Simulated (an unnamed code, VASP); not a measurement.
One calculation of Rb, two programs

INCAR

```
SYSTEM = Rb
ALGO = Fast ; EDIFF = 1E-6
EDIFFG = -0.04 ; ENCUT = 600
GGA = PE ; IBRION = 2
ISIF = 3 ; ISMEAR = 0
LASPH = .TRUE. ; LCHARG = .FALSE.
LREAL = .FALSE. ; LWAVE = .FALSE.
NELM = 80 ; NSW = 90
PREC = Accurate ; SIGMA = 0.1
```

Contents of KPOINTS:

```
k-points
0
G
  4 4 4
  0 0 0
```

The input POSCAR:

```
Rb
1.0
    4.1429560117      0.0000000000      0.0000000000
   -0.8166210803      7.8063077091      0.0000000000
    2.1803151597      3.1925832603      6.9020864725
Rb
2
Direct
    0.2263215128      0.3975921322      0.6711591462
    0.6564491948      0.6432637429      0.8396497522
```

Input for the unnamed code:

```yaml
crystal:
  lattice:
    - [4.1429560117, 0.0, 0.0]
    - [-0.8166210803, 7.8063077091, 0.0]
    - [2.1803151597, 3.1925832603, 6.9020864725]
  atoms:
    - { symbol: Rb, position: [0.2263215128, 0.3975921322, 0.6711591462] }
    - { symbol: Rb, position: [0.6564491948, 0.6432637429, 0.8396497522] }
basis:
  ecutwfc: 420
kpoints:
  mp_grid: { grid: [4, 4, 4] }
hamiltonian:
  xc: pbe
scf:
  occupations: { method: gaussian, width: 0.1 }
  lower_state_search: "off"
output:
  forces: true
  stress: true
  eigenvalues: true
relax:
  adjacent_minimum: "off"
  f_tol: 0.04
  max_steps: 70
  cell: { stress_tol: 0.4 }
```

Alike in both runs: task relaxation of cell and atoms; functional PBE; k mesh 4 × 4 × 4; occupations gaussian, width 0.1 eV; no spin polarisation.

|  | VASP | unnamed code |
| --- | --- | --- |
| version | VASP 6.6.1 | unnamed code |
| potentials or method | VASP PAW PBE potentials, release 64 (Rb_sv), cutoff 600 eV | scalar-relativistic, plane waves, PAW |
| valence electrons in the cell | 18 | 18 |

The unnamed code gave:

| Item | Value |
| --- | --- |
| gap on the k mesh at the Fermi level, each at its own relaxed structure (eV) | none |
| relaxed volume (Å³/atom) | 95.63 |
| relaxed length of the cell vector where the two differ most in proportion (Å) | 6.623 |

Problem. Which values does VASP return?

Solution. gap on the k mesh at the Fermi level, each at its own relaxed structure (eV): none; relaxed volume (Å³/atom): 94.02; relaxed length of the cell vector where the two differ most in proportion (Å): 9.448.

A gap of «none» marks a metal or a gap that the smearing closes. One of these differences is far larger than is usual between the two programs; its cause wasn't traced.

The k mesh is coarse, so the values compare programs but aren't converged. Noted on VASP's run: the volume moved by over 15 %.
